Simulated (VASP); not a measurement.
Here is a VASP 6.6.1 calculation.

The input INCAR:

```
PREC = Accurate ; ENCUT = 600
EDIFF = 1E-6 ; ISMEAR = 0
SIGMA = 0.15 ; LREAL = False
LASPH = True ; NELM = 120
ALGO = Normal ; ISIF = 2
LWAVE = False ; LCHARG = True
GGA = PE ; LELF = True
LVHAR = True ; NBANDS = 25
GGA_COMPAT = False
```

KPOINTS

```
Automatic mesh
0
Gamma
  3 3 3
```

POSCAR

```
Ta2B2O
1.0
    2.9371076409      0.0000000000      0.0000000000
    0.0000000000      2.9371076409      0.0000000000
    0.0000000000      0.0000000000      6.3264832965
Ta B O
2 2 1
Direct
    0.0000000000      0.0000000000      0.7750148578
    0.0000000000      0.0000000000      0.2249851422
    0.5000000000      0.0000000000      0.5000000000
    0.0000000000      0.5000000000      0.5000000000
    0.5000000000      0.5000000000      0.0000000000
```

Potentials or basis: VASP PAW PBE potentials, release 64 (Ta_pv, B, O).

Run with:

```console
$ cat potpaw_PBE.64/Ta_pv/POTCAR potpaw_PBE.64/B/POTCAR potpaw_PBE.64/O/POTCAR > POTCAR
$ mpirun -np 1 vasp_std > vasp.out
```

(1) Predict the pressure.

(2) Predict the largest force.

(3) What does it give for the band gap on the k mesh?

## Answers

(1) 0.3 GPa.

(2) 0.076 eV/Å.

(3) zero (bands 17 and 18 overlap by 0.80 eV).

Caveat: the k points lie up to 0.71 Å⁻¹ apart, too coarse for converged energies and pressures of a metal; spin-orbit coupling is left out, which moves the levels of the heavy elements.

The PBE single point behind this (5 atoms in its input) took 12 s (wall time) on one MPI rank of Intel Xeon 8481C. The host was shared, so the time is rough.
